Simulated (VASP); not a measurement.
A run of VASP 6.6.1 is set up as follows.

The input INCAR:

```
PREC     = Accurate       # precision mode
ENCUT    = 500            # plane-wave cutoff, eV
EDIFF    = 1E-6           # SCF threshold, eV
ISMEAR   = -1             # smearing method
SIGMA    = 0.05           # smearing width, eV
LREAL    = False          # projectors in reciprocal space
LASPH    = True           # aspherical terms in the spheres
NELM     = 120            # most SCF steps
ALGO     = Normal         # electronic algorithm
ISIF     = 2              # what is computed and relaxed
LWAVE    = False          # write WAVECAR
LCHARG   = False          # write CHGCAR
NBANDS   = 15             # bands
GGA_COMPAT= False
```

Contents of KPOINTS:

```
regular mesh
0
Gamma
  8 8 8
```

POSCAR

```
CaS
1.0
    0.0000000000      2.8804121851      2.8804121851
    2.8804121851      0.0000000000      2.8804121851
    2.8804121851      2.8804121851      0.0000000000
Ca S
1 1
Direct
    0.0000000000      0.0000000000      0.0000000000
    0.5000000000      0.5000000000      0.5000000000
```

Potentials or basis: VASP PAW LDA potentials, release 64 (Ca_sv, S).

The run is started by

```sh
$ cat potpaw_LDA.64/Ca_sv/POTCAR potpaw_LDA.64/S/POTCAR > POTCAR
$ mpirun -np 1 vasp_std > vasp.out
```

Problem. Estimate the band gap on the k mesh.

Solution. 2.22 eV (least direct gap 3.01 eV).

Problem. Estimate the pressure.

Solution. -5.5 GPa.

Caveat: the cell stands under tension. LDA gaps usually lie below the measured ones, often by a third to a half.

The LDA single point behind this (2 atoms in its input) took 24 s on one MPI rank of Intel Xeon 8259CL. The host was shared, so the time is rough.
